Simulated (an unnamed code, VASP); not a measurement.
Two plane-wave programs on Ge

```xyz
4
Lattice="4.0361 0.0000 0.0000 -2.0181 3.4954 0.0000 0.0000 0.0000 8.0368" Properties=species:S:1:pos:R:3 pbc="T T T"
Ge    0.0000    0.0000    2.0092
Ge    0.0000    0.0000    6.0276
Ge    0.0000    2.3302    2.0092
Ge    2.0181    1.1651    6.0276
```

Alike in both runs: functional r2SCAN; k mesh 12 × 12 × 6; occupations gaussian, width 0.1 eV; no spin polarisation.

The unnamed code relaxed the structure, and its values are those at the end. VASP's run is a single point on that final structure, the one shown.

|  | VASP | unnamed code |
| --- | --- | --- |
| version | VASP 6.6.1 | unnamed code |
| potentials or method | VASP PAW PBE potentials, release 64 (Ge_d) | scalar-relativistic, plane waves, PAW |
| plane-wave cutoff (eV) | 520 | 500 |
| valence electrons in the cell | 56 | 56 |

The unnamed code gave:

```
gap on the k mesh at the Fermi level (eV) : none
pressure (GPa)                            : 0.0
```

Problem. Estimate VASP's values.

Solution. gap on the k mesh at the Fermi level (eV): none; pressure (GPa): 0.2.

VASP's potentials were made for PBE, not for r2SCAN. A gap of «none» marks a metal or a gap that the smearing closes. With one functional, cell and mesh, what is left measures potentials, basis and numerics.

Time and hardware:

|  | unnamed code | VASP |
| --- | --- | --- |
| wall time | 5.0 min | not given |
| run on | 1 thread | 1 core |
| processor | Arm Neoverse N1 | Intel Xeon 6975P-C (Granite Rapids) |
| launch command | `dft run input.yaml --threads 1 --pin off --max-ram 2560MiB --backend cpu --events-out ev --progress --plain --runs-dir out` | `mpirun -np 1 vasp_std > vasp.out` |

Each time is that of a single run on a host shared with other jobs, which can slow it. The unnamed code's time covers its whole relaxation, of 5 steps. The unnamed code was a development build. These times show the scale of the cost.
